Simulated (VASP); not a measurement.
## Be3CoN: single point with PBE

Crystal: Be3CoN.

```
CELL_PARAMETERS angstrom
0.00000 4.73033 0.00000
4.73033 0.00000 0.00000
2.36517 2.36517 -3.55922
ATOMIC_POSITIONS crystal
N 0.00000 0.00000 0.00000
N 0.50000 0.50000 0.00000
Co 0.75000 0.25000 0.50000
Co 0.25000 0.75000 0.50000
Be 0.68500 0.18500 0.00000
Be 0.18500 0.31500 0.00000
Be 0.31500 0.81500 0.00000
Be 0.81500 0.68500 0.00000
Be 0.25000 0.25000 0.50000
Be 0.75000 0.75000 0.50000
```

```yaml
Program: VASP 6.6.1
Task: single point
Functional: PBE
Potentials_or_basis: VASP PAW PBE potentials, release 64 (N, Co, Be)
Cutoff: 600 eV
k_mesh: 8 × 8 × 8
Occupations: gaussian, width 0.0587 eV
Spin: no spin polarisation
```

| Property | Result |
| --- | --- |
| Pressure | 6.5 GPa |
| Largest force | 0.819 eV/Å |
| Band gap on the k mesh | zero (bands 20 and 21 overlap by 0.54 eV) |

Forces in eV/Å, atoms in the order of the input:
```
N    0.000  0.000  0.000
N    0.000  0.000  0.000
Co   0.000  0.000  0.000
Co   0.000  0.000  0.000
Be   0.579  0.579  0.000
Be  -0.579  0.579  0.000
Be  -0.579 -0.579  0.000
Be   0.579 -0.579  0.000
Be   0.000  0.000  0.000
Be   0.000  0.000  0.000
```

Stress tensor (GPa, compression positive):
```
 4.03  0.00  0.00
 0.00  4.03  0.00
 0.00  0.00 11.32
```

Levels at points of the mesh, in eV from the Fermi level:
| k point | band 18 | band 19 | band 20 | band 21 | band 22 | band 23 |
| --- | --- | --- | --- | --- | --- | --- |
| (0.00, 0.00, 0.00) | -0.54 | -0.35 | -0.35 | -0.24 | -0.10 | 1.46 |
| (0.50, 0.00, 0.00) | -0.66 | -0.62 | -0.62 | 1.45 | 1.45 | 1.91 |
| (0.50, 0.50, 0.00) | -0.68 | -0.65 | -0.08 | 0.43 | 1.20 | 2.01 |
| (0.00, 0.00, 0.50) | -0.47 | -0.08 | 0.29 | 0.44 | 1.78 | 1.78 |

It took 5.4 min on 1 thread of Intel Xeon 8481C, with other jobs on the host, peak memory 0.34 GiB.

Caveat: the stress differs along the axes, from 4 to 11 GPa; the run has no spin polarisation. Spin polarisation is off, so any magnetic state and its effect on volume and gap are missing.
